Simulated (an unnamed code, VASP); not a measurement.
Bi4Se3: VASP beside the unnamed code

File INCAR:

```
ALGO = Normal
EDIFF = 1E-6
EDIFFG = -0.04
ENCUT = 600
GGA = PE
IBRION = 2
ISIF = 3
ISMEAR = 0
LASPH = True
LCHARG = False
LREAL = False
LWAVE = False
NELM = 60
NSW = 90
PREC = Accurate
SIGMA = 0.1
```

KPOINTS

```
k-points
0
Gamma
  4 4 4
```

POSCAR

```
Bi4Se3
1.0
    6.0519330900      0.0000000000      0.0000000000
    0.0000000000      6.0519330900      0.0000000000
    0.0000000000      0.0000000000      6.0519330900
Bi Se
4 3
Direct
    0.5000000000      0.0000000000      0.0000000000
    0.0000000000      0.5000000000      0.0000000000
    0.0000000000      0.0000000000      0.5000000000
    0.0000000000      0.0000000000      0.0000000000
    0.0000000000      0.5000000000      0.5000000000
    0.5000000000      0.0000000000      0.5000000000
    0.5000000000      0.5000000000      0.0000000000
```

Input for the unnamed code:

```yaml
crystal:
  lattice:
    - [6.05193309, 0.0, 0.0]
    - [0.0, 6.05193309, 0.0]
    - [0.0, 0.0, 6.05193309]
  atoms:
    - { symbol: Bi, position: [0.5, 0.0, 0.0] }
    - { symbol: Bi, position: [0.0, 0.5, 0.0] }
    - { symbol: Bi, position: [0.0, 0.0, 0.5] }
    - { symbol: Bi, position: [0.0, 0.0, 0.0] }
    - { symbol: Se, position: [0.0, 0.5, 0.5] }
    - { symbol: Se, position: [0.5, 0.0, 0.5] }
    - { symbol: Se, position: [0.5, 0.5, 0.0] }
basis:
  ecutwfc: 420
kpoints:
  mp_grid: { grid: [4, 4, 4] }
hamiltonian:
  xc: pbe
scf:
  occupations: { method: gaussian, width: 0.1 }
  lower_state_search: "off"
output:
  forces: true
  stress: true
  eigenvalues: true
relax:
  adjacent_minimum: "off"
  f_tol: 0.04
  max_steps: 70
  cell: { stress_tol: 0.4 }
```

Alike in both runs: task relaxation of cell and atoms; functional PBE; k mesh 4 × 4 × 4; occupations gaussian, width 0.1 eV; no spin polarisation.

|  | VASP | unnamed code |
| --- | --- | --- |
| version | VASP 6.6.1 | unnamed code |
| potentials or method | VASP PAW PBE potentials, release 64 (Bi_d, Se), cutoff 600 eV | scalar-relativistic, plane waves, PAW |
| valence electrons in the cell | 78 | 108 |

|  | VASP | unnamed code | unnamed code less VASP |
| --- | --- | --- | --- |
| gap on the k mesh at the Fermi level, each at its own relaxed structure (eV) | none | none | - |
| relaxed volume (Å³/atom) | 32.70 | 32.76 | +0.053 |
| relaxed cell length with the largest relative difference (Å) | 6.117 | 6.121 | +0.0033 |

A gap of «none» marks a metal or a gap that the smearing closes. VASP's potentials hold 78 valence electrons a cell and the unnamed code's 108, so a difference there can come from the potentials and not from the codes.

Neither program's run includes spin-orbit coupling.

Run times:

- unnamed code: 41 s of wall time on 1 thread of an Arm Neoverse V2, started by `dft run input.yaml --threads 1 --pin off --max-ram 2560MiB --backend cpu --events-out ev --progress --plain --runs-dir out`.

Each run was timed once on a shared host, so it is rough. The unnamed code's time covers its whole relaxation, of 4 steps. The unnamed code was a development build.
